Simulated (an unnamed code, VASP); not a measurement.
Two plane-wave programs on SnGeTe3

```xyz
5
Lattice="5.0481 0.0000 0.0000 -2.5240 4.3718 0.0000 0.0000 0.0000 7.5565" Properties=species:S:1:pos:R:3 pbc="T T T"
Sn    0.0000    0.0000    0.0000
Ge    0.0000    0.0000    3.7782
Te    2.5240    0.0000    0.0000
Te   -1.2620    2.1859    0.0000
Te    1.2620    2.1859    0.0000
```

Alike in both runs: task relaxation of cell and atoms; functional PBE; k mesh 6 × 6 × 2; occupations gaussian, width 0.1 eV; no spin polarisation.

|  | VASP | unnamed code |
| --- | --- | --- |
| version | VASP 6.6.1 | unnamed code |
| potentials or method | VASP PAW PBE potentials, release 64 (Sn_d, Ge_d, Te), cutoff 600 eV | scalar-relativistic, plane waves, PAW |
| valence electrons in the cell | 46 | 76 |

```csv
,VASP,unnamed code,unnamed code less VASP
"gap on the k mesh at the Fermi level, each at its own relaxed structure (eV)",none,none,-
relaxed volume (Å³/atom),38.54,38.70,+0.166
relaxed length of the cell vector where the two differ most in proportion (Å),6.456,6.469,+0.0128
```

A gap of «none» marks a metal or a gap that the smearing closes. VASP's potentials hold 46 valence electrons a cell and the unnamed code's 76, so a difference there can come from the potentials and not from the codes.

The k mesh is coarse, so the values compare programs but aren't converged. Spin-orbit coupling is off throughout. Noted on VASP's run: the volume moved by over 15 %.

Run times:

- unnamed code: 230 s of wall time on 1 thread of an Intel Xeon at 2.5 GHz (Skylake/Cascade Lake), started by `dft run input.yaml --threads 1 --pin off --max-ram 2560MiB --backend cpu --events-out ev --progress --plain --runs-dir out`.

Each run was timed once on a shared host, so it is rough. The unnamed code's time covers its whole relaxation, of 15 steps. The unnamed code was a development build.
